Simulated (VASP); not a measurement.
Here is a VASP 6.6.1 calculation.

INCAR

```
SYSTEM = Fe
ALGO = Normal
EDIFF = 1E-6
ENCUT = 520
GGA = RE
ISIF = 2
ISMEAR = -1
LASPH = .TRUE.
LCHARG = .TRUE.
LELF = .TRUE.
LREAL = .FALSE.
LVHAR = .TRUE.
LWAVE = .FALSE.
NBANDS = 15
NELM = 80
PREC = Accurate
SIGMA = 0.1
```

File KPOINTS:

```
k-points
0
G
  13 13 13
  0 0 0
```

Contents of POSCAR:

```
Fe
1.0
    0.0000000000      2.5164318925      2.5164318925
    2.5164318925      0.0000000000      2.5164318925
    2.5164318925      2.5164318925      0.0000000000
Fe
2
Direct
    0.1250000000      0.1250000000      0.1250000000
    0.8750000000      0.8750000000      0.8750000000
```

Potentials or basis: VASP PAW PBE potentials, release 64 (Fe).

Launch:

```sh
$ cat potpaw_PBE.64/Fe/POTCAR > POTCAR
$ mpirun -np 1 vasp_std > vasp.out
```

Q: Estimate the pressure.

A: -10.1 GPa.

Q: Estimate the band gap on the k mesh.

A: Zero (band 8 reaches 3.25 eV, above the bottom of band 9 at 2.56 eV).

Caveat: the PAW data sets were made with another functional, which shifts forces and pressure a little; the run has no spin polarisation. Spin polarisation is off, so any magnetic state and its effect on volume and gap are missing.

Timing: the revPBE single point behind this (2 atoms in its input) needed 19 s of wall time on one MPI rank of Intel Xeon Platinum 8559C (Emerald Rapids). The host was shared with other jobs, which can slow a run.
